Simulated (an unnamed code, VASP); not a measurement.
## Y in VASP and in the unnamed code

Contents of INCAR:

```
SYSTEM = Y
PREC = Accurate ; ENCUT = 520
EDIFF = 1E-6 ; ISMEAR = 0
SIGMA = 0.15 ; LREAL = .False.
LASPH = .True. ; NELM = 60
ALGO = Fast ; ISIF = 2
LWAVE = .False. ; LCHARG = .False.
GGA = PS ; NBANDS = 18
```

KPOINTS

```
regular mesh
0
Gamma
  18 18 8
  0 0 0
```

File POSCAR:

```
Y
1.0
    3.6514992371      0.0000000000      0.0000000000
   -1.8257496185      3.1622911012      0.0000000000
    0.0000000000      0.0000000000      5.7474000000
Y
2
Direct
    0.2722430798      0.6219454972      0.2500000000
    0.6666666667      0.3333333333      0.7500000000
```

Input for the unnamed code:

```yaml
crystal:
  lattice:
    - [3.6514992371, 0.0, 0.0]
    - [-1.8257496185, 3.1622911012, 0.0]
    - [0.0, 0.0, 5.7474]
  atoms:
    - { symbol: "Y", position: [0.2722430798, 0.6219454972, 0.25] }
    - { symbol: "Y", position: [0.6666666667, 0.3333333333, 0.75] }
basis:
  ecutwfc: 420
kpoints:
  mp_grid: { grid: [18, 18, 8] }
hamiltonian:
  xc: pbesol
scf:
  occupations: { method: gaussian, width: 0.15 }
output:
  forces: true
  stress: true
  eigenvalues: true
```

Alike in both runs: task single point; functional PBEsol; k mesh 18 × 18 × 8; occupations gaussian, width 0.15 eV; no spin polarisation.

```csv
,VASP,unnamed code
version,VASP 6.6.1,unnamed code
potentials or method,"VASP PAW PBE potentials, release 64 (Y_sv)","scalar-relativistic, plane waves, PAW"
plane-wave cutoff (eV),520,420
valence electrons in the cell,22,22
```

|  | VASP | unnamed code | unnamed code less VASP |
| --- | --- | --- | --- |
| gap on the k mesh at the Fermi level (eV) | none | none | - |
| pressure (GPa) | -2.3 | -2.3 | +0.09 |
| traceless stress, the component that is largest in VASP (GPa) | 0.53 | 0.54 | +0.007 |
| rms of the force components (eV/Å) | 0.140 | 0.140 | -0.0003 |

VASP's potentials were made for PBE, not for PBEsol. Atom by atom the forces differ by 0.000 eV/Å (rms over components). A gap of «none» marks a metal or a gap that the smearing closes.

Run times:

|  | VASP | unnamed code |
| --- | --- | --- |
| wall time | not given | 27 s |
| run on | 1 core | 1 thread |
| processor | Intel Xeon 8259CL | Arm Neoverse V2 |
| launch command | `mpirun -np 1 vasp_std > vasp.out` | `dft run input.yaml --threads 1 --pin off --max-ram 2560MiB --backend cpu --events-out ev --progress --plain --runs-dir out` |

Each time is that of a single run on a host shared with other jobs, which can slow it. A run may also have computed things that aren't shown. The unnamed code was a development build.
